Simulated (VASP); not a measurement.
# Sn (I4_1/amd) in VASP: further runs, part 3 of 3

VASP 6.6.1.

## (4) Electric field gradients, LDA (zz strain of -1 %)

The input, INCAR:

```
PREC = Accurate
ENCUT = 400
EDIFF = 1E-8
ISMEAR = -1
SIGMA = 0.05
LREAL = False
LASPH = True
NELM = 120
ALGO = Normal
ISIF = 2
LWAVE = False
LCHARG = False
GGA = CA
LEFG = True
NBANDS = 21
GGA_COMPAT = False
```

The input, KPOINTS:

```
Automatic mesh
0
Gamma
  15 15 15
```

The input, POSCAR:

```
Sn
1.0
   -2.9158500000      2.9158500000      1.5747435000
    2.9158500000     -2.9158500000      1.5747435000
    2.9158500000      2.9158500000     -1.5747435000
Sn
2
Direct
    0.0000000000      0.0000000000      0.0000000000
    0.7500000000      0.2500000000      0.5000000000
```

Potentials or basis: VASP PAW LDA potentials, release 64 (Sn_d).

On the command line:

```console
$ cat potpaw_LDA.64/Sn_d/POTCAR > POTCAR
$ mpirun -np 1 vasp_std > vasp.out
```

OUTCAR:

```text
PREC = Accurate
   ENCUT = 400
   EDIFF = 1E-8
   ISMEAR = -1
   LREAL = False
   LASPH = True
   NELM = 120
   ISIF = 2
   GGA = CA

 ion  position               nearest neighbor table
   1  0.000  0.000  0.000-   2 3.02   2 3.02   2 3.02   2 3.02   2 3.75   2 3.75   2 3.75   2 3.75

   2  0.750  0.250  0.500-   1 3.02   1 3.02   1 3.02   1 3.02   1 3.75   1 3.75   1 3.75   1 3.75

  LATTYP: Found a body centered tetragonal cell.
 ALAT       =     5.8317000000
 C/A-ratio  =     0.5400632749

  Lattice vectors:

 A1 = (  -2.9158500000,   2.9158500000,   1.5747435000)
 A2 = (   2.9158500000,  -2.9158500000,   1.5747435000)
 A3 = (   2.9158500000,   2.9158500000,  -1.5747435000)

Analysis of symmetry for initial positions (statically):
=====================================================================
 Subroutine PRICEL returns:
 Original cell was already a primitive cell.

 Routine SETGRP: Setting up the symmetry group for a
 body centered tetragonal supercell.

 Subroutine GETGRP returns: Found 16 space group operations
 (whereof  8 operations were pure point group operations)
 out of a pool of 16 trial point group operations.

The static configuration has the point symmetry D_2d.
 The point group associated with its full space group is D_4h.

Analysis of symmetry for dynamics (positions and initial velocities):
=====================================================================
 Subroutine PRICEL returns:
 Original cell was already a primitive cell.

 Routine SETGRP: Setting up the symmetry group for a
 body centered tetragonal supercell.

 Subroutine GETGRP returns: Found 16 space group operations
 (whereof  8 operations were pure point group operations)
 out of a pool of 16 trial point group operations.

The dynamic configuration has the point symmetry D_2d.
 The point group associated with its full space group is D_4h.

 Subroutine INISYM returns: Found 16 space group operations
 (whereof  8 operations are pure point group operations),
 and found     1 'primitive' translations

----------------------------------------------------------------------------------------

                                     Primitive cell

  volume of cell :      53.5550

  direct lattice vectors                    reciprocal lattice vectors
    -2.915850000  2.915850000  1.574743500     0.000000000  0.171476585  0.317512027
     2.915850000 -2.915850000  1.574743500     0.171476585  0.000000000  0.317512027
     2.915850000  2.915850000 -1.574743500     0.171476585  0.171476585  0.000000000

  length of vectors
     4.414088755  4.414088755  4.414088755     0.360857460  0.360857460  0.242504512

  position of ions in fractional coordinates (direct lattice)
     0.000000000  0.000000000  0.000000000
     0.750000000  0.250000000  0.500000000

  ion indices of the primitive-cell ions
   primitive index   ion index
                 1           1
                 2           2

[... 76 lines left out ...]
   NFREE  =      0    steps in history (QN), initial steepest desc. (CG)
   ISIF   =      2    stress and relaxation
   ISYM   =      2    0-nonsym 1-usesym 2-fastsym
   POTIM  = 0.5000    time-step for ionic-motion
   TEBEG  =    0.0;   TEEND  =   0.0 temperature during run
   PSTRESS=    0.0 pullay stress
   NELECT =      28.0000    total number of electrons
   NUPDOWN=      -1.0000    fix difference up-down
   EMIN   =  10.00;   EMAX   =-10.00  energy-range for DOS
   EFERMI =   0.00;   METHOD = LEGACY
   ISMEAR =    -1;   SIGMA  =   0.05  broadening in eV -4-tet -1-fermi 0-gaus
   EFERMI_NEDOS =   21; number of points for ismear=-14 and -15
   IALGO  =     38    algorithm
   IMIX   =      4    mixing-type and parameters
     AMIX     =   0.40;   BMIX     =  1.00
     AMIX_MAG =   1.60;   BMIX_MAG =  1.00
  volume/ion in A,a.u.               =      26.78       180.70
  Fermi-wavevector in a.u.,A,eV,Ry     =   1.318846  2.492258 23.665362  1.739355
  Thomas-Fermi vector in A             =   2.448787
   LORBIT       =      0    0 simple, 1 ext, 2 COOP (PROOUT), +10 PAW based schemes
   GGA     = CA    functional components
   LHFCALC =     F    Hartree Fock is set to
   AEXX    =    0.0000 exact exchange contribution
   IVDW    =     0    specifies the selected vdW correction
   LEPSILON=     F    determine dielectric tensor
   LRPA    =     F    only Hartree local field effects (RPA)
 non-spin polarized calculation
  energy-cutoff  :      400.00
  volume of cell :       53.56
 maximum number of plane-waves:       986
 NGX is ok and might be reduce to    30

 number of electron      27.9999980 magnetization

 Free energy of the ion-electron system (eV)
  ---------------------------------------------------
  ext. energy  EPLUGINS =         0.00000000
  ---------------------------------------------------
  free energy    TOTEN  =        -8.97859837 eV

  energy without entropy =       -8.97149395  energy(sigma->0) =       -8.97504616

 E-fermi :   7.8642     XC(G=0): -10.6095

 val. band max:        7.8528139680   @ k =  -0.4000   0.4667   0.0667
 cond. band min:       7.8720547000   @ k =  -0.3333   0.2000   0.0667
 fundamental gap:      0.0192407320
 Fermi energy:         7.8641955821

 k-point     1 :       0.0000    0.0000    0.0000
  band No.  band energies     occupation
      1     -13.7023      2.00000
      2     -13.6240      2.00000
      3     -13.5702      2.00000
      4     -13.5678      2.00000
      5     -13.3973      2.00000
      6     -13.3973      2.00000
[... 565 lines left out ...]
     20      15.0527      0.00000
     21      15.9330      0.00000

 [... further k-points ...]

------------------------ aborting loop because EDIFF is reached ----------------------------------------

  FORCE on cell =-STRESS in cart. coord.  units (eV):
  Direction    XX          YY          ZZ          XY          YZ          ZX
  --------------------------------------------------------------------------------------
  -------------------------------------------------------------------------------------
  Total       -0.3716770     -0.3716770     -0.5511596      0.0000000      0.0000000      0.0000000
  in kB      -11.1192646    -11.1192646    -16.4887515      0.0000000      0.0000000      0.0000000
  external PRESSURE =     -12.9090936 kB  Pullay stress =       0.0000000 kB

 VOLUME and BASIS-vectors are now :
 -----------------------------------------------------------------------------
  energy-cutoff  :      400.00
  volume of cell :       53.56
      direct lattice vectors                 reciprocal lattice vectors
    -2.915850000  2.915850000  1.574743500     0.000000000  0.171476585  0.317512027
     2.915850000 -2.915850000  1.574743500     0.171476585  0.000000000  0.317512027
     2.915850000  2.915850000 -1.574743500     0.171476585  0.171476585  0.000000000

 POSITION                                       TOTAL-FORCE (eV/Angst)
 -----------------------------------------------------------------------------------
      0.00000      0.00000      0.00000         0.000000      0.000000     -0.000000
     -0.00000      2.91585      0.78737        -0.000000     -0.000000      0.000000
 -----------------------------------------------------------------------------------
    total drift:                                0.000000      0.000000      0.000000

  FREE ENERGIE OF THE ION-ELECTRON SYSTEM (eV)
  ---------------------------------------------------
  free  energy   TOTEN  =        -8.9785983745 eV

  energy  without entropy=       -8.9714939466  energy(sigma->0) =       -8.97504616

 Electric field gradients (V/A^2)
---------------------------------------------------------------------
 ion       V_xx      V_yy      V_zz      V_xy      V_xz      V_yz
---------------------------------------------------------------------
   1     -20.603   -20.603    41.207    -0.002    -0.001    -0.001
   2     -20.603   -20.603    41.207    -0.002    -0.001    -0.001
---------------------------------------------------------------------

 Electric field gradients after diagonalization (V/A^2)
 (convention: |V_zz| > |V_xx| > |V_yy|)
----------------------------------------------------------------------
 ion       V_xx      V_yy      V_zz     asymmetry (V_yy - V_xx)/ V_zz
----------------------------------------------------------------------
   1     -20.606   -20.601    41.207       0.000
   2     -20.606   -20.601    41.207       0.000
----------------------------------------------------------------------

           NMR quadrupolar parameters

 Cq : quadrupolar parameter    Cq=e*Q*V_zz/h
 eta: asymmetry parameters     (V_yy - V_xx)/ V_zz
 Q  : nuclear electric quadrupole moment in mb (millibarn)
----------------------------------------------------------------------
 ion       Cq(MHz)       eta       Q (mb)
----------------------------------------------------------------------
   1       0.100       0.000       1.000
   2       0.100       0.000       1.000
----------------------------------------------------------------------
```

OSZICAR:

```text
N       E                     dE             d eps       ncg     rms          rms(c)
DAV:   1     0.206570347962E+03    0.20657E+03   -0.12473E+04 12358   0.180E+03
DAV:   2     0.124616551044E+02   -0.19411E+03   -0.19014E+03 12306   0.410E+02
DAV:   3    -0.836435886082E+01   -0.20826E+02   -0.20696E+02 14110   0.128E+02
DAV:   4    -0.899397515738E+01   -0.62962E+00   -0.62938E+00 13637   0.251E+01
DAV:   5    -0.901936498510E+01   -0.25390E-01   -0.25389E-01 17229   0.463E+00    0.250E+00
DAV:   6    -0.899024002564E+01    0.29125E-01   -0.34016E-02 16416   0.258E+00    0.136E+00
DAV:   7    -0.897910845397E+01    0.11132E-01   -0.18220E-02 16495   0.183E+00    0.156E-01
DAV:   8    -0.897859324359E+01    0.51521E-03   -0.19733E-03 15325   0.627E-01    0.316E-02
DAV:   9    -0.897859805194E+01   -0.48084E-05   -0.51734E-05 16243   0.624E-02    0.122E-02
DAV:  10    -0.897859837848E+01   -0.32654E-06   -0.39198E-06 15787   0.223E-02    0.148E-03
DAV:  11    -0.897859837603E+01    0.24525E-08   -0.33001E-07 14137   0.698E-03    0.104E-03
DAV:  12    -0.897859837453E+01    0.15007E-08   -0.19313E-08 10874   0.157E-03
   1 F= -.89785984E+01 E0= -.89750462E+01  d E =-.710443E-02
```

stdout:

```text
POSCAR found type information on POSCAR Sn
 POSCAR found :  1 types and       2 ions
 scaLAPACK will be used
 LDA part: xc-table for (Slater(with rela. corr.)+CA(PZ))
 , standard interpolation
 POSCAR, INCAR and KPOINTS ok, starting setup
 FFT: planning ... GRIDC
 FFT: planning ... GRID_SOFT
 FFT: planning ... GRID
 WAVECAR not read
 entering main loop
ion   1

ion   2
```

Run time: 2.9 min. Hardware: 1 thread of Oxide Virtual Turin-like, shared host; peak memory 0.24 GiB.

What came out:

| Item | Value |
| --- | --- |
| Free energy | -8.9786 eV |
| Pressure | -1.3 GPa |
| Band gap on the k mesh | zero (bands 14 and 15 overlap by 4.27 eV) |
| Largest electric field gradient by atom | Sn +41.2 V/Å² |

Levels at points of the mesh, in eV from the Fermi level:
| k point | band 11 | band 12 | band 13 | band 14 | band 15 | band 16 | band 17 | band 18 |
| --- | --- | --- | --- | --- | --- | --- | --- | --- |
| (0.00, 0.00, 0.00) | -11.25 | -3.78 | -2.04 | -2.04 | 3.03 | 6.15 | 6.15 | 6.99 |

Electric field gradients, principal values (V/Å²):
```
atom    least   middle  greatest (by size)
1 Sn  -20.601  -20.606              41.207
2 Sn  -20.601  -20.606              41.207
```

Caveat: the cell differs from its parent crystal (zz strain of -1 %); without QUAD_EFG the Cq values of the log hold for a quadrupole moment of 1 mb, not for the nuclei; spin-orbit coupling is left out, which moves the levels of the heavy elements.

## (5) Electric field gradients, LDA (zz strain of -1 %)

The input, INCAR:

```
ALGO     = Normal         # electronic algorithm
EDIFF    = 1E-8           # SCF threshold, eV
ENCUT    = 400            # plane-wave cutoff, eV
GGA_COMPAT= False        
ISIF     = 2              # what is computed and relaxed
ISMEAR   = -1             # smearing method
LASPH    = True           # aspherical terms in the spheres
LCHARG   = False          # write CHGCAR
LEFG     = True         
LREAL    = False          # projectors in reciprocal space
LWAVE    = False          # write WAVECAR
NBANDS   = 21             # bands
NELM     = 120            # most SCF steps
PREC     = Accurate       # precision mode
SIGMA    = 0.05           # smearing width, eV
```

The input, KPOINTS:

```
k-points
0
Gamma
  15 15 15
```

POSCAR is that of step 4.

Potentials or basis: VASP PAW LDA potentials, release 64 (Sn_d).

On the command line:

```console
$ cat potpaw_LDA.64/Sn_d/POTCAR > POTCAR
$ mpirun -np 1 vasp_std > vasp.out
```

OUTCAR:

```text
EDIFF = 1E-8
   ENCUT = 400
   ISIF = 2
   ISMEAR = -1
   LASPH = True
   LREAL = False
   NELM = 120
   PREC = Accurate

 ion  position               nearest neighbor table
   1  0.000  0.000  0.000-   2 3.02   2 3.02   2 3.02   2 3.02   2 3.75   2 3.75   2 3.75   2 3.75

   2  0.750  0.250  0.500-   1 3.02   1 3.02   1 3.02   1 3.02   1 3.75   1 3.75   1 3.75   1 3.75

  LATTYP: Found a body centered tetragonal cell.
 ALAT       =     5.8317000000
 C/A-ratio  =     0.5400632749

  Lattice vectors:

 A1 = (  -2.9158500000,   2.9158500000,   1.5747435000)
 A2 = (   2.9158500000,  -2.9158500000,   1.5747435000)
 A3 = (   2.9158500000,   2.9158500000,  -1.5747435000)

Analysis of symmetry for initial positions (statically):
=====================================================================
 Subroutine PRICEL returns:
 Original cell was already a primitive cell.

 Routine SETGRP: Setting up the symmetry group for a
 body centered tetragonal supercell.

 Subroutine GETGRP returns: Found 16 space group operations
 (whereof  8 operations were pure point group operations)
 out of a pool of 16 trial point group operations.

The static configuration has the point symmetry D_2d.
 The point group associated with its full space group is D_4h.

Analysis of symmetry for dynamics (positions and initial velocities):
=====================================================================
 Subroutine PRICEL returns:
 Original cell was already a primitive cell.

 Routine SETGRP: Setting up the symmetry group for a
 body centered tetragonal supercell.

 Subroutine GETGRP returns: Found 16 space group operations
 (whereof  8 operations were pure point group operations)
 out of a pool of 16 trial point group operations.

The dynamic configuration has the point symmetry D_2d.
 The point group associated with its full space group is D_4h.
[... 151 lines left out ...]
 fundamental gap:      0.0192407320
 Fermi energy:         7.8641955821

 k-point     1 :       0.0000    0.0000    0.0000
  band No.  band energies     occupation
      1     -13.7023      2.00000
      2     -13.6240      2.00000
      3     -13.5702      2.00000
      4     -13.5678      2.00000
      5     -13.3973      2.00000
      6     -13.3973      2.00000
[... 565 lines left out ...]
     20      15.0527      0.00000
     21      15.9330      0.00000

 [... further k-points ...]
[... 5 lines left out ...]
  --------------------------------------------------------------------------------------
  -------------------------------------------------------------------------------------
  Total       -0.3716770     -0.3716770     -0.5511596      0.0000000      0.0000000      0.0000000
  in kB      -11.1192646    -11.1192646    -16.4887515      0.0000000      0.0000000      0.0000000
  external PRESSURE =     -12.9090936 kB  Pullay stress =       0.0000000 kB

 VOLUME and BASIS-vectors are now :
 -----------------------------------------------------------------------------
  energy-cutoff  :      400.00
  volume of cell :       53.56
      direct lattice vectors                 reciprocal lattice vectors
    -2.915850000  2.915850000  1.574743500     0.000000000  0.171476585  0.317512027
     2.915850000 -2.915850000  1.574743500     0.171476585  0.000000000  0.317512027
     2.915850000  2.915850000 -1.574743500     0.171476585  0.171476585  0.000000000

 POSITION                                       TOTAL-FORCE (eV/Angst)
 -----------------------------------------------------------------------------------
      0.00000      0.00000      0.00000         0.000000      0.000000     -0.000000
     -0.00000      2.91585      0.78737        -0.000000     -0.000000      0.000000
 -----------------------------------------------------------------------------------
    total drift:                                0.000000      0.000000      0.000000

  FREE ENERGIE OF THE ION-ELECTRON SYSTEM (eV)
  ---------------------------------------------------
  free  energy   TOTEN  =        -8.9785983745 eV

  energy  without entropy=       -8.9714939466  energy(sigma->0) =       -8.97504616

 Electric field gradients (V/A^2)
---------------------------------------------------------------------
 ion       V_xx      V_yy      V_zz      V_xy      V_xz      V_yz
---------------------------------------------------------------------
   1     -20.603   -20.603    41.207    -0.002    -0.001    -0.001
   2     -20.603   -20.603    41.207    -0.002    -0.001    -0.001
---------------------------------------------------------------------

 Electric field gradients after diagonalization (V/A^2)
 (convention: |V_zz| > |V_xx| > |V_yy|)
----------------------------------------------------------------------
 ion       V_xx      V_yy      V_zz     asymmetry (V_yy - V_xx)/ V_zz
----------------------------------------------------------------------
   1     -20.606   -20.601    41.207       0.000
   2     -20.606   -20.601    41.207       0.000
----------------------------------------------------------------------

           NMR quadrupolar parameters

 Cq : quadrupolar parameter    Cq=e*Q*V_zz/h
 eta: asymmetry parameters     (V_yy - V_xx)/ V_zz
 Q  : nuclear electric quadrupole moment in mb (millibarn)
----------------------------------------------------------------------
 ion       Cq(MHz)       eta       Q (mb)
----------------------------------------------------------------------
   1       0.100       0.000       1.000
   2       0.100       0.000       1.000
----------------------------------------------------------------------
```

stdout:

```text
POSCAR found type information on POSCAR Sn
 POSCAR found :  1 types and       2 ions
 scaLAPACK will be used
 LDA part: xc-table for (Slater(with rela. corr.)+CA(PZ))
 , standard interpolation
 POSCAR, INCAR and KPOINTS ok, starting setup
 FFT: planning ... GRIDC
 FFT: planning ... GRID_SOFT
 FFT: planning ... GRID
 WAVECAR not read
 entering main loop
ion   1

ion   2
```

Run time: 2.5 min. Hardware: 1 thread of Oxide Virtual Turin-like, shared host; peak memory 0.24 GiB.

Results:

- Free energy: -8.9786 eV
- Pressure: -1.3 GPa
- Band gap on the k mesh: zero (bands 14 and 15 overlap by 4.27 eV)
- Largest electric field gradient by atom: Sn +41.2 V/Å²

Levels at points of the mesh, in eV from the Fermi level:
| k point | band 10 | band 11 | band 12 | band 13 | band 14 | band 15 | band 16 | band 17 | band 18 | band 19 |
| --- | --- | --- | --- | --- | --- | --- | --- | --- | --- | --- |
| (0.00, 0.00, 0.00) | -21.05 | -11.25 | -3.78 | -2.04 | -2.04 | 3.03 | 6.15 | 6.15 | 6.99 | 7.08 |

Electric field gradients, principal values (V/Å²):
| atom | least | middle | greatest (by size) |
| --- | --- | --- | --- |
| 1 Sn | -20.601 | -20.606 | 41.207 |
| 2 Sn | -20.601 | -20.606 | 41.207 |

Caveat: the cell differs from its parent crystal (zz strain of -1 %); without QUAD_EFG the Cq values of the log hold for a quadrupole moment of 1 mb, not for the nuclei; spin-orbit coupling is left out, which moves the levels of the heavy elements.

## (6) Summary

| cell | cutoff (eV) | gap on the mesh (eV) | pressure (GPa) |
| --- | --- | --- | --- |
| a = 4.405 Å, angles 97.4, 97.4, 137.8°, 2 atoms | 520 | none | -1.3 |
| a = 4.434 Å, angles 97.4, 97.4, 137.8°, 2 atoms | 520 | none | -2.3 |
| a = 4.414 Å, angles 97.3, 97.3, 138.2°, 2 atoms | 400 | none | -1.3 |

Alike in all rows: task electric field gradients; level LDA; potentials or basis VASP PAW LDA potentials, release 64 (Sn_d); no spin polarisation; k mesh 15 × 15 × 15; smearing fermi-dirac 0.05 eV.

Caveats: spin-orbit coupling is left out, which moves the levels of the heavy elements.

Absolute energies hang on the potentials; compare differences alone.
